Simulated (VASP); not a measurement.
# Pt (Fm-3m) in VASP: notebook

Runs on Pt. Level: r2SCAN. Tasks: single point, relaxation of cell and atoms.

Program: VASP 6.6.1. These are calculated values, not measurements. Logs are shortened: lines on timing, memory, paths and dates and some standing lists are left out, and cuts for length are marked.

### 1 The cell of the first run

Symmetry: Fm-3m, No. 225, cubic system. Conventional cell: a = 3.941 Å, b = 3.941 Å, c = 3.941 Å, α = 90.00°, β = 90.00°, γ = 90.00°. Within 3.7 Å of Pt (site symmetry m-3m) lie 12 Pt at 2.79 Å.

### 2 Single point, r2SCAN

POSCAR reads:

```
Pt
1.0
    0.0000000000      1.9704852993      1.9704852993
    1.9704852993      0.0000000000      1.9704852993
    1.9704852993      1.9704852993      0.0000000000
Pt
1
Direct
    0.0000000000      0.0000000000      0.0000000000
```

INCAR.step1 reads:

```
  PREC = Accurate
  ENCUT = 520
  ISMEAR = -1
  SIGMA = 0.05
  LREAL = F
  LASPH = T
  NELM = 60
  NBANDS = 11
  GGA = PE
  ALGO = Normal
  EDIFF = 1E-4
  LWAVE = T
  LCHARG = F
```

INCAR.step2 reads:

```
  PREC = Accurate
  ENCUT = 520
  EDIFF = 1E-7
  ISMEAR = -1
  SIGMA = 0.05
  LREAL = F
  LASPH = T
  NELM = 60
  ALGO = Normal
  ISIF = 2
  LWAVE = F
  LCHARG = T
  METAGGA = R2SCAN
  LMIXTAU = T
  LELF = T
  LVHAR = T
  NBANDS = 11
  ISTART = 1
```

KPOINTS reads:

```
Automatic mesh
0
Gamma
  10 10 10
```

Potentials or basis: VASP PAW PBE potentials, release 64 (Pt).

Started as:

```sh
$ cat potpaw_PBE.64/Pt/POTCAR > POTCAR
$ cp INCAR.step1 INCAR
$ mpirun -np 1 vasp_std > vasp.out
$ cp INCAR.step2 INCAR
$ mpirun -np 1 vasp_std > vasp.out
```

OUTCAR:

```text
PREC = Accurate
   ENCUT = 520
   EDIFF = 1E-7
   ISMEAR = -1
   LREAL = F
   LASPH = T
   NELM = 60
   ISIF = 2
   METAGGA = R2SCAN
   ISTART = 1

 ion  position               nearest neighbor table
   1  0.000  0.000  0.000-

  LATTYP: Found a face centered cubic cell.
 ALAT       =     3.9409705986

  Lattice vectors:

 A1 = (   0.0000000000,   1.9704852993,   1.9704852993)
 A2 = (   1.9704852993,   0.0000000000,   1.9704852993)
 A3 = (   1.9704852993,   1.9704852993,   0.0000000000)

Analysis of symmetry for initial positions (statically):
=====================================================================
 Subroutine PRICEL returns:
 Original cell was already a primitive cell.

 Routine SETGRP: Setting up the symmetry group for a
 face centered cubic supercell.

 Subroutine GETGRP returns: Found 48 space group operations
 (whereof 48 operations were pure point group operations)
 out of a pool of 48 trial point group operations.

The static configuration has the point symmetry O_h .

Analysis of symmetry for dynamics (positions and initial velocities):
=====================================================================
 Subroutine PRICEL returns:
 Original cell was already a primitive cell.

 Routine SETGRP: Setting up the symmetry group for a
 face centered cubic supercell.

 Subroutine GETGRP returns: Found 48 space group operations
 (whereof 48 operations were pure point group operations)
 out of a pool of 48 trial point group operations.

The dynamic configuration has the point symmetry O_h .

 Subroutine INISYM returns: Found 48 space group operations
 (whereof 48 operations are pure point group operations),
 and found     1 'primitive' translations

----------------------------------------------------------------------------------------

                                     Primitive cell

  volume of cell :      15.3020

  direct lattice vectors                    reciprocal lattice vectors
     0.000000000  1.970485299  1.970485299    -0.253744598  0.253744598  0.253744598
     1.970485299  0.000000000  1.970485299     0.253744598 -0.253744598  0.253744598
     1.970485299  1.970485299  0.000000000     0.253744598  0.253744598 -0.253744598

  length of vectors
     2.786687035  2.786687035  2.786687035     0.439498536  0.439498536  0.439498536

  position of ions in fractional coordinates (direct lattice)
     0.000000000  0.000000000  0.000000000

  ion indices of the primitive-cell ions
[... 80 lines left out ...]
   ISIF   =      2    stress and relaxation
   ISYM   =      2    0-nonsym 1-usesym 2-fastsym
   POTIM  = 0.5000    time-step for ionic-motion
   TEBEG  =    0.0;   TEEND  =   0.0 temperature during run
   PSTRESS=    0.0 pullay stress
   NELECT =      10.0000    total number of electrons
   NUPDOWN=      -1.0000    fix difference up-down
   EMIN   =  10.00;   EMAX   =-10.00  energy-range for DOS
   EFERMI =   0.00;   METHOD = LEGACY
   ISMEAR =    -1;   SIGMA  =   0.05  broadening in eV -4-tet -1-fermi 0-gaus
   EFERMI_NEDOS =   21; number of points for ismear=-14 and -15
   IALGO  =     38    algorithm
   IMIX   =      4    mixing-type and parameters
     AMIX     =   0.40;   BMIX     =  1.00
     AMIX_MAG =   1.60;   BMIX_MAG =  1.00
  volume/ion in A,a.u.               =      15.30       103.26
  Fermi-wavevector in a.u.,A,eV,Ry     =   1.420665  2.684667 27.460483  2.018289
  Thomas-Fermi vector in A             =   2.541556
   LORBIT       =      0    0 simple, 1 ext, 2 COOP (PROOUT), +10 PAW based schemes
   METAGGA = R2SCAN    functional components
   LHFCALC =     F    Hartree Fock is set to
   AEXX    =    0.0000 exact exchange contribution
   IVDW    =     0    specifies the selected vdW correction
   LEPSILON=     F    determine dielectric tensor
   LRPA    =     F    only Hartree local field effects (RPA)
 non-spin polarized calculation
  energy-cutoff  :      520.00
  volume of cell :       15.30
 maximum number of plane-waves:       424
 NGX is ok and might be reduce to    24

 number of electron      10.0000001 magnetization

 Free energy of the ion-electron system (eV)
  ---------------------------------------------------
  ext. energy  EPLUGINS =         0.00000000
  ---------------------------------------------------
  free energy    TOTEN  =       -51.48986484 eV

  energy without entropy =      -51.47808103  energy(sigma->0) =      -51.48397294

 E-fermi :  10.7489     XC(G=0): -14.5331

 val. band max:       10.6848595354   @ k =   0.4000   0.1000   0.0000
 cond. band min:      10.7623090325   @ k =   0.5000   0.0000   0.0000
 fundamental gap:      0.0774494971
 Fermi energy:        10.7489252067

 k-point     1 :       0.0000    0.0000    0.0000
  band No.  band energies     occupation
      1       0.4095      2.00000
      2       6.9144      2.00000
      3       6.9144      2.00000
      4       6.9144      2.00000
      5       9.0287      2.00000
      6       9.0287      2.00000
      7      26.2589      0.00000
      8      31.3437      0.00000
      9      31.3437      0.00000
     10      31.3437      0.00000
     11      37.1571      0.00000
[... 309 lines left out ...]
 k-point    24 :       0.4000    0.3000    0.0000
  band No.  band energies     occupation
      1       4.0920      2.00000
      2       4.6928      2.00000
      3       8.1269      2.00000
      4       9.4047      2.00000
      5      10.6464      1.77218
      6      11.0207      0.00868
      7      23.2621      0.00000
      8      25.6918      0.00000
      9      26.1328      0.00000
     10      31.5598      0.00000
     11      33.6967      0.00000

 [... further k-points ...]

------------------------ aborting loop because EDIFF is reached ----------------------------------------

  FORCE on cell =-STRESS in cart. coord.  units (eV):
  Direction    XX          YY          ZZ          XY          YZ          ZX
  --------------------------------------------------------------------------------------
  -------------------------------------------------------------------------------------
  Total        0.0647774      0.0647774      0.0647774     -0.0000000     -0.0000000     -0.0000000
  in kB        6.7824150      6.7824150      6.7824150     -0.0000000     -0.0000000     -0.0000000
  external PRESSURE =       6.7824150 kB  Pullay stress =       0.0000000 kB

 VOLUME and BASIS-vectors are now :
 -----------------------------------------------------------------------------
  energy-cutoff  :      520.00
  volume of cell :       15.30
      direct lattice vectors                 reciprocal lattice vectors
     0.000000000  1.970485299  1.970485299    -0.253744598  0.253744598  0.253744598
     1.970485299  0.000000000  1.970485299     0.253744598 -0.253744598  0.253744598
     1.970485299  1.970485299  0.000000000     0.253744598  0.253744598 -0.253744598

 POSITION                                       TOTAL-FORCE (eV/Angst)
 -----------------------------------------------------------------------------------
      0.00000      0.00000      0.00000         0.000000     -0.000000      0.000000
 -----------------------------------------------------------------------------------
    total drift:                                0.000000      0.000000     -0.000000

  FREE ENERGIE OF THE ION-ELECTRON SYSTEM (eV)
  ---------------------------------------------------
  free  energy   TOTEN  =       -51.4898648389 eV

  energy  without entropy=      -51.4780810322  energy(sigma->0) =      -51.48397294
```

OUTCAR.step1:

```text
PREC = Accurate
   ENCUT = 520
   ISMEAR = -1
   LREAL = F
   LASPH = T
   NELM = 60
[... 550 lines left out ...]

 POSITION                                       TOTAL-FORCE (eV/Angst)
 -----------------------------------------------------------------------------------
      0.00000      0.00000      0.00000        -0.000000     -0.000000      0.000000
 -----------------------------------------------------------------------------------
    total drift:                               -0.000000     -0.000000     -0.000000

  FREE ENERGIE OF THE ION-ELECTRON SYSTEM (eV)
  ---------------------------------------------------
  free  energy   TOTEN  =        -6.0838883583 eV

  energy  without entropy=       -6.0714709197  energy(sigma->0) =       -6.07767964
```

Wall time 15 s (1 thread of Intel Xeon 6975P-C (Granite Rapids), shared host); peak memory 0.15 GiB.

Results:

```yaml
Free_energy: -51.4899 eV
Pressure: 0.7 GPa
Band_gap_on_the_k_mesh: zero (bands 5 and 6 overlap by 2.30 eV)
```

Caveat: the PAW data sets were made with another functional, which shifts forces and pressure a little; spin-orbit coupling is left out, which moves the levels of the heavy elements.

### 3 Relaxation of cell and atoms, r2SCAN

This run uses another cell than the first one, of 15.08 Å³/atom.

POSCAR reads:

```
Pt
1.0
    0.0000000000      1.9609000000      1.9609000000
    1.9609000000      0.0000000000      1.9609000000
    1.9609000000      1.9609000000      0.0000000000
Pt
1
Direct
    0.0000000000      0.0000000000      0.0000000000
```

INCAR.step1 reads:

```
PREC     = Accurate       # precision mode
ENCUT    = 600            # plane-wave cutoff, eV
ISMEAR   = -1             # smearing method
SIGMA    = 0.05           # smearing width, eV
LREAL    = F              # projectors in reciprocal space
LASPH    = T              # aspherical terms in the spheres
NELM     = 100            # most SCF steps
GGA      = PE             # functional
ALGO     = Normal         # electronic algorithm
EDIFF    = 1E-4           # SCF threshold, eV
LWAVE    = T              # write WAVECAR
LCHARG   = F              # write CHGCAR
```

INCAR.step2 reads:

```
PREC     = Accurate       # precision mode
ENCUT    = 600            # plane-wave cutoff, eV
EDIFF    = 1E-6           # SCF threshold, eV
ISMEAR   = -1             # smearing method
SIGMA    = 0.05           # smearing width, eV
LREAL    = F              # projectors in reciprocal space
LASPH    = T              # aspherical terms in the spheres
NELM     = 100            # most SCF steps
ALGO     = Normal         # electronic algorithm
ISIF     = 3              # what is computed and relaxed
LWAVE    = F              # write WAVECAR
LCHARG   = F              # write CHGCAR
METAGGA  = R2SCAN         # meta-GGA
LMIXTAU  = T            
IBRION   = 2              # ionic algorithm
NSW      = 80             # ionic steps
EDIFFG   = -0.02          # ionic threshold
ISTART   = 1
```

KPOINTS is that of step 2.

Potentials or basis: VASP PAW PBE potentials, release 64 (Pt).

Started as:

```sh
$ cat potpaw_PBE.64/Pt/POTCAR > POTCAR
$ cp INCAR.step1 INCAR
$ mpirun -np 1 vasp_std > vasp.out
$ cp INCAR.step2 INCAR
$ mpirun -np 1 vasp_std > vasp.out
```

Run time: 31 s. Hardware: 1 thread of Intel Xeon 6975P-C (Granite Rapids), shared host; peak memory 0.16 GiB.

It converged, with:

```
Free energy                           : -51.4890 eV
Relaxed volume                        : 15.35 Å³/atom
Relaxed cell                          : a = 2.789 Å, b = 2.789 Å, c = 2.789 Å, α = 60.00°, β = 60.00°, γ = 60.00°
Space group after relaxing (to 0.1 Å) : Fm-3m (No. 225)
Energy gained by relaxing             : 4.0 meV/atom
Ionic steps                           : 3
Pressure after relaxing               : -0.1 GPa
Band gap on the k mesh                : zero (bands 5 and 6 overlap by 2.29 eV)
```

Step by step:
```csv
step,energy change (eV),largest force (eV/Å),pressure (GPa),volume (Å³)
1,0.0000,0.0000,4.97,15.08
2,0.0263,0.0000,-11.70,16.12
3,-0.0040,0.0000,-0.07,15.35
```

Final structure:
```cif
data_structure
_symmetry_space_group_name_H-M 'P 1'
_symmetry_Int_Tables_number 1
_cell_length_a 2.7894
_cell_length_b 2.7894
_cell_length_c 2.7894
_cell_angle_alpha 60.000
_cell_angle_beta 60.000
_cell_angle_gamma 60.000
_cell_volume 15.35
loop_
_atom_site_label
_atom_site_type_symbol
_atom_site_fract_x
_atom_site_fract_y
_atom_site_fract_z
_atom_site_occupancy
Pt1 Pt 0.00000 0.00000 0.00000 1
```

Levels at points of the mesh, in eV from the Fermi level:
```csv
k point,band 3,band 4,band 5,band 6,band 7,band 8
"(0.00, 0.00, 0.00)",-3.82,-3.82,-1.71,-1.71,15.52,20.59
"(0.50, 0.00, 0.00)",-3.91,-0.24,0.01,0.01,6.01,15.16
"(0.50, 0.50, 0.00)",-0.07,0.49,0.49,1.97,9.14,11.95
```

Caveat: the PAW data sets were made with another functional, which shifts forces and pressure a little; spin-orbit coupling is left out, which moves the levels of the heavy elements.

The gap in the log of VASP goes by the Fermi energy; the results here count the filled bands.